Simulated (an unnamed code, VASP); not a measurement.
TePtS in VASP and in the unnamed code

POSCAR

```
TePtS
1.0
    3.8619408719      0.0000000000      0.0000000000
   -1.9309704359      3.3445389030      0.0000000000
    0.0000000000      0.0000000000     30.5757022432
Pt S Te
1 1 1
Direct
    0.3333333333      0.6666666667      0.2940919642
    0.6666666667      0.3333333333      0.3376786564
    0.6666666667      0.3333333333      0.2512835047
```

The input INCAR.step1:

```
SYSTEM = TePtS
PREC = Accurate
ENCUT = 520
EDIFF = 1E-5
ISMEAR = 0
SIGMA = 0.01
LREAL = .False.
LASPH = .True.
NELM = 80
ALGO = Normal
ISIF = 2
LWAVE = .True.
LDIPOL = .True.
IDIPOL = 3
DIPOL = 0.5 0.5 0.294
NBANDS = 18
GGA = PE
LUSENCCL = .False.
```

Contents of INCAR.step2:

```
SYSTEM = TePtS
PREC = Accurate
ENCUT = 520
EDIFF = 1E-7
ISMEAR = 0
SIGMA = 0.01
LREAL = .False.
LASPH = .True.
NELM = 80
ALGO = Normal
ISIF = 2
LWAVE = .False.
LCHARG = .True.
LDIPOL = .True.
IDIPOL = 3
DIPOL = 0.5 0.5 0.294
GGA = PE
LHFCALC = .True.
HFSCREEN = 0.2079
PRECFOCK = Normal
LELF = .True.
LVHAR = .True.
LVACPOTAV = .True.
NBANDS = 18
ISTART = 1
LUSENCCL = .False.
```

Contents of KPOINTS:

```
Automatic mesh
0
Gamma
  6 6 1
  0 0 0
```

Input for the unnamed code:

```yaml
crystal:
  lattice:
    - [3.8619408719, 0.0, 0.0]
    - [-1.9309704359, 3.344538903, 0.0]
    - [0.0, 0.0, 30.5757022432]
  atoms:
    - { symbol: Pt, position: [0.3333333333, 0.6666666667, 0.2940919642] }
    - { symbol: S, position: [0.6666666667, 0.3333333333, 0.3376786564] }
    - { symbol: Te, position: [0.6666666667, 0.3333333333, 0.2512835047] }
  periodic: [true, true, false]
kpoints:
  mp_grid: { grid: [6, 6, 1] }
  band_path:
    path:
      - [0.0, 0.0, 0.0]
      - [0.5, 0.0, 0.0]
      - [0.3333333333, 0.3333333333, 0.0]
      - [0.117188, 0.117187, 0.0]
      - [0.15, 0.0, 0.0]
    npoints: 1
hamiltonian:
  xc: hse06
scf:
  occupations: { method: fixed }
  n_extra_bands: 4
output:
  forces: true
  stress: true
  eigenvalues: true
  write_density: true
  write_potential: true
  elf: true
  volumetric_format: npy
```

Alike in both runs: task single point; functional HSE06; k mesh 6 × 6 × 1; no spin polarisation.

|  | VASP | unnamed code |
| --- | --- | --- |
| version | VASP 6.6.1 | unnamed code |
| potentials or method | VASP PAW PBE potentials, release 64 (Pt, S, Te) | plane waves, PAW |
| plane-wave cutoff (eV) | 520 | 420 |
| occupations | gaussian, width 0.01 eV | fixed |
| valence electrons in the cell | 22 | 40 |

|  | VASP | unnamed code | unnamed code less VASP |
| --- | --- | --- | --- |
| gap on the k mesh at the Fermi level (eV) | 0.84 | 0.86 | +0.020 |
| rms of the force components (eV/Å) | 0.199 | 0.164 | -0.0351 |

Atom by atom the forces differ by 0.041 eV/Å (rms over components). VASP's potentials hold 22 valence electrons a cell and the unnamed code's 40, so a difference there can come from the potentials and not from the codes. The unnamed code's warnings: stress exchange threshold loose, stress scf threshold loose, xc potential rough in thin density.

Spin-orbit coupling is off throughout.

Cost of the runs:

- unnamed code: 45 s of wall time on 1 NVIDIA H100 GPU, with 2 threads of an AMD EPYC 7R13 (Zen 3).

Each run was timed once on a shared host, so it is rough. A time includes anything else that the run computed. The unnamed code was a development build. These times show the scale of the cost.
